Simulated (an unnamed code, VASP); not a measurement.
## TiW2: VASP beside the unnamed code

```
Ti W
1.0
     2.84642    0.00000    0.00000
    -1.42321    2.46507    0.00000
     0.00000    0.00000    6.97228
Ti W
1 2
Direct
  0.00000 0.00000 0.50000
  0.33333 0.66667 0.16667
  0.66667 0.33333 0.83333
```

Alike in both runs: task relaxation of cell and atoms; functional PBE; k mesh 18 × 18 × 8; occupations gaussian, width 0.1 eV; no spin polarisation.

|  | VASP | unnamed code |
| --- | --- | --- |
| version | VASP 6.6.1 | unnamed code |
| potentials or method | VASP PAW PBE potentials, release 64 (Ti_sv, W_sv) | scalar-relativistic, plane waves, PAW |
| plane-wave cutoff (eV) | 600 | 420 |
| valence electrons in the cell | 40 | 40 |

The unnamed code gave:

```
gap on the k mesh at the Fermi level, each at its own relaxed structure (eV)  : none
relaxed volume (Å³/atom)                                                      : 16.61
relaxed length of the cell vector where the two differ most in proportion (Å) : 6.411
```

Q: Estimate VASP's values.

A: gap on the k mesh at the Fermi level, each at its own relaxed structure (eV): none; relaxed volume (Å³/atom): 16.62; relaxed length of the cell vector where the two differ most in proportion (Å): 6.414.

A gap of «none» marks a metal or a gap that the smearing closes.

Spin-orbit coupling is off throughout.

Cost of the runs:

|  | VASP | unnamed code |
| --- | --- | --- |
| wall time | not given | 8.1 min |
| run on | 1 core | 1 thread |
| processor | Intel Xeon 6975P-C (Granite Rapids) | Intel Xeon at 2.5 GHz (Skylake/Cascade Lake) |
| launch command | `mpirun -np 1 vasp_std > vasp.out` | `dft run input.yaml --threads 1 --pin off --max-ram 2560MiB --backend cpu --events-out ev --progress --plain --runs-dir out` |

Each run was timed once on a host shared with other jobs, which can slow it. The unnamed code's time covers its whole relaxation, of 11 steps. The unnamed code was a development build. These times show the scale of the cost.
